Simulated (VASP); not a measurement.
Set up this calculation in VASP 6.6.1, as the native input.

- Task: single point
- Functional: PBE
- Potentials or basis: VASP PAW PBE potentials, release 64 (Si, Ge_d)
- Cutoff: 500 eV
- k mesh: 4 × 4 × 4
- Occupations: gaussian, width 0.01 eV
- Spin: no spin polarisation
- Dipole correction: no
- Further INCAR settings: ALGO = Normal; EDIFF = 1e-06; NBANDS = 26

The structure of SiGe lies in POSCAR:

```
SiGe
1.0
    1.9620006646      1.1327616119      6.4003358302
   -1.9620006646      1.1327616119      6.4003358302
    0.0000000000     -2.2655232237      6.4003358302
Si Ge
2 2
Direct
    0.4388308754      0.4388308754      0.4388308754
    0.5611691246      0.5611691246      0.5611691246
    0.9359736030      0.9359736030      0.9359736030
    0.0640263970      0.0640263970      0.0640263970
```

These files were run (other wordings do the same):

INCAR

```
SYSTEM = SiGe
PREC = Accurate
ENCUT = 500
EDIFF = 1E-6
ISMEAR = 0
SIGMA = 0.01
LREAL = .False.
LASPH = .True.
NELM = 120
ALGO = Normal
ISIF = 2
LWAVE = .False.
LCHARG = .False.
GGA = PE
NBANDS = 26
GGA_COMPAT = .False.
```

KPOINTS

```
regular mesh
0
Gamma
  4 4 4
  0 0 0
```

Potentials or basis: VASP PAW PBE potentials, release 64 (Si, Ge_d).

Run with:

```console
$ cat potpaw_PBE.64/Si/POTCAR potpaw_PBE.64/Ge_d/POTCAR > POTCAR
$ mpirun -np 1 vasp_std > vasp.out
```

Results of the run:

| Property | Result |
| --- | --- |
| Pressure | 2.3 GPa |
| Largest force | 0.082 eV/Å |
| Band gap on the k mesh | 0.42 eV (least direct gap 0.92 eV) |

Caveat: the k points lie up to 0.47 Å⁻¹ apart; semilocal functionals underestimate gaps, and a narrow one can read as zero.

Run time: 52 s on 1 thread of Intel Xeon 8481C (shared host), peak memory 0.34 GiB.
